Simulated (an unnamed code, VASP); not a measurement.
HgTe: VASP beside the unnamed code

```
CELL_PARAMETERS angstrom
4.71670 0.00000 0.00000
-2.35835 4.08478 0.00000
0.00000 0.00000 10.56035
ATOMIC_POSITIONS crystal
Hg 0.68386 0.00000 0.33333
Hg 0.00000 0.68386 0.66667
Hg 0.31614 0.31614 0.00000
Te 0.51443 0.00000 0.83333
Te 0.00000 0.51443 0.16667
Te 0.48557 0.48557 0.50000
```

Change from the starting cell: volume scaled by 1.04.

Alike in both runs: task single point; functional PBEsol; k mesh 7 × 7 × 3; occupations fermi-dirac, width 0.05 eV; no spin polarisation.

|  | VASP | unnamed code |
| --- | --- | --- |
| version | VASP 6.6.1 | unnamed code |
| potentials or method | VASP PAW PBE potentials, release 64 (Hg, Te), cutoff 520 eV | all-electron LAPW, scalar-relativistic |

The unnamed code gave:

| Quantity | Value |
| --- | --- |
| gap on the k mesh at the Fermi level (eV) | 0.58 |
| least direct gap on the mesh (eV) | 0.72 |
| pressure (GPa) | -3.0 |
| traceless stress, the component that is largest in VASP (GPa) | -0.42 |
| rms of the force components (eV/Å) | 0.102 |

Question: Which values does VASP return?

Answer: gap on the k mesh at the Fermi level (eV): 0.56; least direct gap on the mesh (eV): 0.71; pressure (GPa): -2.9; traceless stress, the component that is largest in VASP (GPa): -0.40; rms of the force components (eV/Å): 0.086.

VASP's potentials were made for PBE, not for PBEsol. Atom by atom the forces differ by 0.016 eV/Å (rms over components). The unnamed code ran all-electron here, and VASP with PAW potentials.

Spin-orbit coupling is off throughout.

Run times:

- unnamed code: 31 s of wall time on 4 threads of an Intel Xeon 6975P-C (Granite Rapids), started by `dft run input.yaml --threads 4 --pin off --max-ram 12288MiB --backend cpu --events-out ev --progress --plain --runs-dir out`.

Each time is that of a single run on a shared host, so it is rough. A time includes anything else that the run computed. The unnamed code was a development build. These times show the scale of the cost.
